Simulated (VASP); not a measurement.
# NaF (F-43m) in VASP: further runs, part 2 of 2

VASP 6.6.1. The steps go on from the part before.

**3. G0W0 quasiparticle levels, r2SCAN**

Contents of POSCAR:

```
NaF
1.0
    0.0000000000      2.5312613630      2.5312613630
    2.5312613630      0.0000000000      2.5312613630
    2.5312613630      2.5312613630      0.0000000000
Na F
1 1
Direct
    0.0000000000      0.0000000000      0.0000000000
    0.2500000000      0.2500000000      0.2500000000
```

Contents of INCAR.step1:

```
  PREC = Accurate
  ENCUT = 500
  EDIFF = 1E-8
  ISMEAR = 0
  SIGMA = 0.01
  LREAL = F
  LASPH = T
  NELM = 80
  ALGO = Normal
  LWAVE = T
  LCHARG = F
  METAGGA = R2SCAN
  LMIXTAU = T
```

Contents of INCAR.step2:

```
  PREC = Accurate
  ENCUT = 500
  EDIFF = 1E-8
  ISMEAR = 0
  SIGMA = 0.01
  LREAL = F
  LASPH = T
  NELM = 1
  ALGO = Exact
  LWAVE = T
  LCHARG = F
  METAGGA = R2SCAN
  LMIXTAU = T
  NBANDS = 51
  LOPTICS = T
  ISTART = 1
```

Contents of INCAR.step3:

```
  PREC = Accurate
  ENCUT = 500
  EDIFF = 1E-8
  ISMEAR = 0
  SIGMA = 0.01
  LREAL = F
  LASPH = T
  ALGO = EVGW0
  LWAVE = F
  LCHARG = F
  METAGGA = R2SCAN
  LMIXTAU = T
  NELMGW = 1
  NBANDS = 51
  ENCUTGW = 150.0
  NOMEGA = 48
  PRECFOCK = Fast
  ISTART = 1
  NBANDSGW = 16
```

Contents of KPOINTS:

```
regular mesh
0
Gamma
  6 6 6
```

Potentials or basis: VASP PAW PBE potentials, release 64 (Na_sv_GW, F_GW).

The run is started by

```bash
> cat potpaw_PBE.64/Na_sv_GW/POTCAR potpaw_PBE.64/F_GW/POTCAR > POTCAR
> cp INCAR.step1 INCAR
> mpirun -np 1 vasp_std > vasp.out
> cp INCAR.step2 INCAR
> mpirun -np 1 vasp_std > vasp.out
> cp INCAR.step3 INCAR
> mpirun -np 1 vasp_std > vasp.out
```

OUTCAR:

```text
PREC = Accurate
   ENCUT = 500
   EDIFF = 1E-8
   ISMEAR = 0
   LREAL = F
   LASPH = T
   METAGGA = R2SCAN
   NELMGW = 1
   ENCUTGW = 150.0
   PRECFOCK = Fast
   ISTART = 1

 ion  position               nearest neighbor table
   1  0.000  0.000  0.000-   2 2.19   2 2.19   2 2.19   2 2.19
   2  0.250  0.250  0.250-   1 2.19   1 2.19   1 2.19   1 2.19

  LATTYP: Found a face centered cubic cell.
 ALAT       =     5.0625227260

  Lattice vectors:

 A1 = (   0.0000000000,   2.5312613630,   2.5312613630)
 A2 = (   2.5312613630,   0.0000000000,   2.5312613630)
 A3 = (   2.5312613630,   2.5312613630,   0.0000000000)

Analysis of symmetry for initial positions (statically):
=====================================================================
 Subroutine PRICEL returns:
 Original cell was already a primitive cell.

 Routine SETGRP: Setting up the symmetry group for a
 face centered cubic supercell.

[... 133 lines left out ...]
   LORBIT       =      0    0 simple, 1 ext, 2 COOP (PROOUT), +10 PAW based schemes
   METAGGA = R2SCAN    functional components
   LHFCALC =     T    Hartree Fock is set to
   PRECFOCK=fast      Normal, Fast or Accurate (Low or Medium for compatibility)
   ENCUT4O =  -1.0   cutoff for four orbital integrals eV
   NKREDX  =     1    reduce k-point grid by
   NKREDY  =     1    reduce k-point grid by
   NKREDZ  =     1    reduce k-point grid by
   AEXX    =    1.0000 exact exchange contribution
   HFSCREEN=    0.0000 screening length (either q_TF or 0.3 A-1)
   HFSCREENC=   0.0000 screening length for correlation (either q_TF or 0.3 A-1)
   ENCUTFOCK=  -1.0 apply spherical cutoff to Coloumb kernel
   IVDW    =     0    specifies the selected vdW correction
   LEPSILON=     F    determine dielectric tensor
   LRPA    =     F    only Hartree local field effects (RPA)
   LRPAFORCE           =     F    calculate RPA forces
   ENCUTGW             = 150.0    cutoff for response function in eV
   ENCUTGWSOFT         = 120.0    soft cutoff for Coulomb kernel in GW response function in eV
   ENCUTLF             =  -1.0    cutoff for local field effects
   NELMGW              =     1    number of iterations in solving QP/BSE equation
   NELMHF              =     1    number of iterations in the inner HF iteration
   NKREDLFX            =     1    NKREDLFY  =   1   NKREDLFZ  =   1
 non-spin polarized calculation
 Gauss-broadening in eV      SIGMA  =   0.01
  energy-cutoff  :      500.00
  volume of cell :       32.44
 maximum number of plane-waves:       869
 NGX is ok and might be reduce to    28
  NGX = 16; NGY = 16; NGZ = 16
   NGX = 13   NGY = 13   NGZ = 13
 maximum number of plane-waves:       144

 QP shifts <psi_nk| G(iteration)W_0 |psi_nk>: iteration 1
 for sc-GW calculations column KS-energies equals QP-energies in previous step
 and V_xc(KS)=  KS-energies - (<T + V_ion + V_H > + <T+V_H+V_ion>^1  + <V_x>^1)

 k-point   1 :       0.0000    0.0000    0.0000
  band No.  KS-energies  QP-energies   sigma(KS)   V_xc(KS)     V^pw_x(r,r')   Z            occupation Imag(sigma)

      1     -52.7315     -61.5027     -42.7935     -32.1901     -49.3022       0.8272       2.0000       0.4508
      2     -23.6773     -26.9319     -29.1395     -24.8947     -37.0934       0.7667       2.0000       1.1434
      3     -23.1685     -29.0440     -36.5595     -29.7417     -41.5006       0.8618       2.0000       0.1831
      4     -23.1685     -29.0440     -36.5595     -29.7417     -41.5006       0.8618       2.0000       0.1831
      5     -23.1685     -29.0440     -36.5595     -29.7417     -41.5006       0.8618       2.0000       0.1831
      6      -3.8047      -6.0237     -25.3100     -22.5554     -29.7175       0.8056       2.0000       0.2537
[... 295 lines left out ...]
      2     -24.1544     -28.2540     -31.3813     -26.1354     -38.2644       0.7815       2.0000       0.8071
      3     -23.2080     -29.0453     -36.4580     -29.6338     -41.3906       0.8554       2.0000       0.1891
      4     -23.1972     -29.0417     -36.4897     -29.6654     -41.4251       0.8564       2.0000       0.1890
      5     -22.5780     -27.3843     -34.4943     -28.7039     -40.5169       0.8301       2.0000       0.4981
      6      -4.4235      -6.7887     -24.0279     -21.0618     -28.2604       0.7974       2.0000       0.2680
[... 8 lines left out ...]
     15      21.5611      23.3434      -4.8713      -6.8408      -2.2716       0.9049       0.0000      -0.3376
     16      23.2497      25.4102      -5.7693      -8.1563      -3.1173       0.9051       0.0000      -0.4212
```

OUTCAR.step1:

```text
PREC = Accurate
   ENCUT = 500
   EDIFF = 1E-8
   ISMEAR = 0
   LREAL = F
   LASPH = T
[... 449 lines left out ...]
 -----------------------------------------------------------------------------------
      0.00000      0.00000      0.00000         0.000000      0.000000      0.000000
      1.26563      1.26563      1.26563        -0.000000      0.000000     -0.000000
 -----------------------------------------------------------------------------------
    total drift:                                0.000000      0.000000      0.000000

  FREE ENERGIE OF THE ION-ELECTRON SYSTEM (eV)
  ---------------------------------------------------
  free  energy   TOTEN  =       -14.4531308248 eV

  energy  without entropy=      -14.4531308248  energy(sigma->0) =      -14.45313082
```

OUTCAR.step2:

```text
PREC = Accurate
   ENCUT = 500
   EDIFF = 1E-8
   ISMEAR = 0
   LREAL = F
[... 913 lines left out ...]
     0.00000     1.66283     1.66283     1.66283     0.00000     0.00000    -0.00000
     1.48475     1.67298     1.67298     1.67298     0.00000     0.00000    -0.00000
     2.96949     1.70782     1.70782     1.70782     0.00000     0.00000    -0.00000
     4.45424     1.78722     1.78722     1.78722     0.00000     0.00000     0.00000
     5.93899     2.08151     2.08151     2.08151     0.00000     0.00000     0.00000
     7.42373     1.69557     1.69557     1.69557     0.00000     0.00000    -0.00000
[... 92 lines left out ...]
   145.50516     0.97596     0.97596     0.97596     0.00000    -0.00000     0.00000
   146.98991     0.97654     0.97654     0.97654     0.00000    -0.00000     0.00000
```

It took 4.9 min on 1 thread of Intel Xeon 6975P-C, shared host; peak memory 0.4 GiB.

Results:

| Item | Value |
| --- | --- |
| Band gap on the k mesh, mean-field level | 6.12 eV, direct |
| Quasiparticle gap | 10.01 eV |
| Least direct quasiparticle gap | 10.01 eV |

Caveat: bands, screening cutoff and mesh are small and nothing is extrapolated, so the quasiparticle values aren't converged.
